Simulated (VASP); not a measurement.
A run of VASP 6.6.1 is set up as follows.

File INCAR:

```
SYSTEM = Sb
PREC     = Accurate       ! precision mode
ENCUT    = 500            ! plane-wave cutoff, eV
EDIFF    = 1E-6           ! SCF threshold, eV
ISMEAR   = 0              ! smearing method
SIGMA    = 0.05           ! smearing width, eV
LREAL    = .FALSE.        ! projectors in reciprocal space
LASPH    = .TRUE.         ! aspherical terms in the spheres
NELM     = 120            ! most SCF steps
ALGO     = Normal         ! electronic algorithm
ISIF     = 2              ! what is computed and relaxed
LWAVE    = .FALSE.        ! write WAVECAR
LCHARG   = .FALSE.        ! write CHGCAR
GGA      = PE             ! functional
NBANDS   = 8              ! bands
GGA_COMPAT= .FALSE.
```

File KPOINTS:

```
regular mesh
0
G
  16 16 16
  0 0 0
```

Contents of POSCAR:

```
Sb
1.0
    1.9056813457      1.9056813457      1.9056813457
   -1.9056813457      1.9056813457      1.9056813457
   -1.9056813457     -1.9056813457      1.9056813457
Sb
1
Direct
    0.0000000000      0.0000000000      0.0000000000
```

Potentials or basis: VASP PAW PBE potentials, release 64 (Sb).

The run is started by

```console
$ cat potpaw_PBE.64/Sb/POTCAR > POTCAR
$ mpirun -np 1 vasp_std > vasp.out
```

Q: Predict the pressure.

A: -0.9 GPa.

Q: Estimate the band gap on the k mesh.

A: Zero (an odd number of electrons rules out a gap without spin polarisation).

Caveat: spin-orbit coupling is left out, which moves the levels of the heavy elements; an odd number of electrons without spin polarisation forces a metal; a magnetic or distorted state may lie lower.

The PBE single point behind this took 17 s of wall time on one MPI rank of Intel Xeon 8481C. The host was shared, so the time is rough.
